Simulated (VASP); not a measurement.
A run of VASP 6.6.1 is set up as follows.

INCAR

```
PREC = Accurate
ENCUT = 520
EDIFF = 1E-6
ISMEAR = 0
SIGMA = 0.02
LREAL = F
LASPH = T
NELM = 100
ALGO = Normal
ISIF = 2
LWAVE = F
LCHARG = T
GGA = PE
LELF = T
LVHAR = T
NBANDS = 16
```

Contents of KPOINTS:

```
Automatic mesh
0
Gamma
  10 10 10
```

POSCAR

```
AlH3
1.0
   -3.4276432261      3.4276432261      1.6905623672
    3.4276432261     -3.4276432261      1.6905623672
    3.4276432261      3.4276432261     -1.6905623672
Al H
2 6
Direct
    0.0000000000      0.0000000000      0.0000000000
    0.7500000000      0.2500000000      0.5000000000
    0.5000000000      0.5000000000      0.0000000000
    0.8750000000      0.6250000000      0.7500000000
    0.8750000000      0.1250000000      0.2500000000
    0.8750000000      0.1250000000      0.7500000000
    0.3750000000      0.1250000000      0.2500000000
    0.2500000000      0.7500000000      0.5000000000
```

Potentials or basis: VASP PAW PBE potentials, release 64 (Al, H).

Launch:

```console
$ cat potpaw_PBE.64/Al/POTCAR potpaw_PBE.64/H/POTCAR > POTCAR
$ mpirun -np 1 vasp_std > vasp.out
```

(1) Estimate the band gap on the k mesh.

(2) Estimate the pressure.

Results:

(1) 1.28 eV (least direct gap 2.46 eV).

(2) -0.1 GPa.

Timing: the PBE single point behind this (8 atoms in its input) needed 71 s (wall time) on one MPI rank of Intel Xeon 6975P-C (Granite Rapids). The host was shared, so the time is rough.
